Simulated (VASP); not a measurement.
# KZr2: relaxation of cell and atoms with PBE

The system is KZr2.

```
K Zr
1.0
     0.00000    4.11613    4.11613
     4.11613    0.00000    4.11613
     4.11613    4.11613    0.00000
K Zr
2 4
Direct
  0.00000 0.00000 0.00000
  0.25000 0.25000 0.25000
  0.62500 0.62500 0.62500
  0.12500 0.62500 0.62500
  0.62500 0.62500 0.12500
  0.62500 0.12500 0.62500
```

| Property | Result |
| --- | --- |
| Program | VASP 6.6.1 |
| Task | relaxation of cell and atoms |
| Functional | PBE |
| Potentials or basis | VASP PAW PBE potentials, release 64 (K_sv, Zr_sv) |
| Cutoff | 600 eV |
| k mesh | 4 × 4 × 4 |
| Occupations | gaussian, width 0.1 eV |
| Spin | no spin polarisation |
| Dipole correction | no |
| Further INCAR settings | ALGO = Normal; EDIFF = 1e-07; IBRION = 2; EDIFFG = -0.04; NSW = 90; ISIF = 3 |

* Relaxed volume: 30.51 Å³/atom
* Relaxed cell: a = 6.373 Å, b = 6.373 Å, c = 6.373 Å, α = 60.00°, β = 60.00°, γ = 60.00°
* Space group after relaxing (to 0.1 Å): Fd-3m (No. 227)
* Energy gained by relaxing: 295.7 meV/atom
* Ionic steps: 3
* Pressure after relaxing: 0.1 GPa
* Band gap on the k mesh: zero (bands 33 and 34 overlap by 0.51 eV)

Step by step:
| step | energy change (eV) | largest force (eV/Å) | pressure (GPa) | volume (Å³) |
| --- | --- | --- | --- | --- |
| 1 | 0.0000 | 0.0000 | 15.28 | 139.48 |
| 2 | -1.7531 | 0.0000 | -1.14 | 189.18 |
| 3 | -1.7742 | 0.0000 | 0.06 | 183.07 |

Final structure:
```xyz
6
Lattice="0.0000 4.5067 4.5067 4.5067 0.0000 4.5067 4.5067 4.5067 0.0000" Properties=species:S:1:pos:R:3 pbc="T T T"
K     0.0000    0.0000    0.0000
K     2.2534    2.2534    2.2534
Zr    5.6334    5.6334    5.6334
Zr    5.6334    3.3800    3.3800
Zr    3.3800    3.3800    5.6334
Zr    3.3800    5.6334    3.3800
```

Levels at points of the mesh, in eV from the Fermi level:
| k point | band 32 | band 33 | band 34 | band 35 | band 36 | band 37 |
| --- | --- | --- | --- | --- | --- | --- |
| (0.00, 0.00, 0.00) | -0.62 | -0.32 | -0.32 | 1.70 | 1.70 | 1.70 |
| (0.50, 0.00, 0.00) | -0.02 | 0.17 | 0.32 | 0.46 | 0.46 | 0.58 |
| (0.50, 0.50, 0.00) | -0.36 | -0.34 | -0.34 | 0.26 | 0.26 | 0.75 |

Run time: 2.3 min on 1 thread of Oxide Virtual Turin-like Processor, on a shared host, peak memory 0.32 GiB.

Caveat: the volume moved by over 15 % at a fixed basis, so the end points are rough.
